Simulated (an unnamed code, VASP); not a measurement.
# CaPt2 in VASP and in the unnamed code

```
Ca Pt
1.0
     2.98375    0.00000    0.00000
    -1.49187    2.58400    0.00000
     0.00000    0.00000    7.06333
Ca Pt
1 2
Direct
  0.00000 0.00000 0.00000
  0.33333 0.66667 0.67244
  0.66667 0.33333 0.32756
```

Alike in both runs: task relaxation of cell and atoms; functional PBE; k mesh 6 × 6 × 4; occupations gaussian, width 0.1 eV; no spin polarisation.

|  | VASP | unnamed code |
| --- | --- | --- |
| version | VASP 6.6.1 | unnamed code |
| potentials or method | VASP PAW PBE potentials, release 64 (Ca_sv, Pt) | scalar-relativistic, plane waves, PAW |
| plane-wave cutoff (eV) | 500 | 420 |
| valence electrons in the cell | 30 | 46 |

```csv
,VASP,unnamed code,unnamed code less VASP
"gap on the k mesh at the Fermi level, each at its own relaxed structure (eV)",none,none,-
relaxed volume (Å³/atom),18.29,18.27,-0.017
relaxed length of the cell vector where the two differ most in proportion (Å),7.041,7.038,-0.0037
```

A gap of «none» marks a metal or a gap that the smearing closes. VASP's potentials hold 30 valence electrons a cell and the unnamed code's 46, so a difference there can come from the potentials and not from the codes.

The k mesh is coarse, so the values compare programs but aren't converged. Spin-orbit coupling is off throughout.

Run times:

- unnamed code: 7.2 s of wall time on 1 thread of an Arm Neoverse V2, started by `dft run input.yaml --threads 1 --pin off --max-ram 2048MiB --backend cpu --events-out ev --progress --plain --runs-dir out`.

Each run was timed once on a host shared with other jobs, which can slow it. The unnamed code's time covers its whole relaxation, of 4 steps. The unnamed code was a development build.
